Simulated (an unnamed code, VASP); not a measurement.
## Two plane-wave programs on Ge2Sb2Te5

File INCAR:

```
SYSTEM = Ge2Sb2Te5
  PREC = Accurate
  ENCUT = 500
  EDIFF = 1E-6
  ISMEAR = 0
  SIGMA = 0.05
  LREAL = .False.
  LASPH = .True.
  NELM = 120
  ALGO = Normal
  ISIF = 2
  LWAVE = .False.
  LCHARG = .False.
  NBANDS = 44
  GGA_COMPAT = .False.
```

Contents of KPOINTS:

```
regular mesh
0
Gamma
  10 10 2
  0 0 0
```

The input POSCAR:

```
Ge2Sb2Te5
1.0
    4.1753014584      0.0000000000      0.0000000000
   -2.0876507292      3.6159171315      0.0000000000
    0.0000000000      0.0000000000     16.9127693778
Ge Sb Te
2 2 5
Direct
    0.0000000000      0.0000000000      0.3389641276
    0.0000000000      0.0000000000      0.6610358724
    0.3333333333      0.6666666667      0.1185476920
    0.6666666667      0.3333333333      0.8814523080
    0.0000000000      0.0000000000      0.0000000000
    0.3333333333      0.6666666667      0.7797139390
    0.6666666667      0.3333333333      0.2202860610
    0.3333333333      0.6666666667      0.4219135989
    0.6666666667      0.3333333333      0.5780864011
```

Input for the unnamed code:

```yaml
crystal:
  lattice:
    - [4.1753014584, 0.0, 0.0]
    - [-2.0876507292, 3.6159171315, 0.0]
    - [0.0, 0.0, 16.9127693778]
  atoms:
    - { symbol: Ge, position: [0.0, 0.0, 0.3389641276] }
    - { symbol: Ge, position: [0.0, 0.0, 0.6610358724] }
    - { symbol: Sb, position: [0.3333333333, 0.6666666667, 0.118547692] }
    - { symbol: Sb, position: [0.6666666667, 0.3333333333, 0.881452308] }
    - { symbol: Te, position: [0.0, 0.0, 0.0] }
    - { symbol: Te, position: [0.3333333333, 0.6666666667, 0.779713939] }
    - { symbol: Te, position: [0.6666666667, 0.3333333333, 0.220286061] }
    - { symbol: Te, position: [0.3333333333, 0.6666666667, 0.4219135989] }
    - { symbol: Te, position: [0.6666666667, 0.3333333333, 0.5780864011] }
scf:
  occupations: { method: gaussian, width: 0.05 }
output:
  forces: true
  stress: false
hamiltonian:
  xc: lda
kpoints:
  mp_grid: { grid: [10, 10, 2] }
```

Alike in both runs: task single point; functional LDA; k mesh 10 × 10 × 2; occupations gaussian, width 0.05 eV; no spin polarisation.

|  | VASP | unnamed code |
| --- | --- | --- |
| version | VASP 6.6.1 | unnamed code |
| potentials or method | VASP PAW LDA potentials, release 64 (Ge_d, Sb, Te) | scalar-relativistic, plane waves, PAW |
| plane-wave cutoff (eV) | 500 | 420 |
| valence electrons in the cell | 68 | 138 |

The unnamed code gave:

* rms of the force components (eV/Å): 0.056

Task: Which values does VASP return?

Result: rms of the force components (eV/Å): 0.071.

LDA's correlation is that of Perdew and Zunger in VASP and of Perdew and Wang (1992) in the unnamed code. Atom by atom the forces differ by 0.020 eV/Å (rms over components). VASP's potentials hold 68 valence electrons a cell and the unnamed code's 138, so a difference there can come from the potentials and not from the codes.

Neither program's run includes spin-orbit coupling.

Cost of the runs:

- unnamed code: 6.2 s of wall time on 4 threads of an Intel Xeon at 2.3 GHz, started by `dft run input.yaml --threads 4 --pin off --max-ram 8192MiB --backend cpu --events-out ev --progress --plain --runs-dir out`.

Each run was timed once on a shared host, so it is rough. A run may also have computed things that aren't shown. The unnamed code was a development build. These times show the scale of the cost.
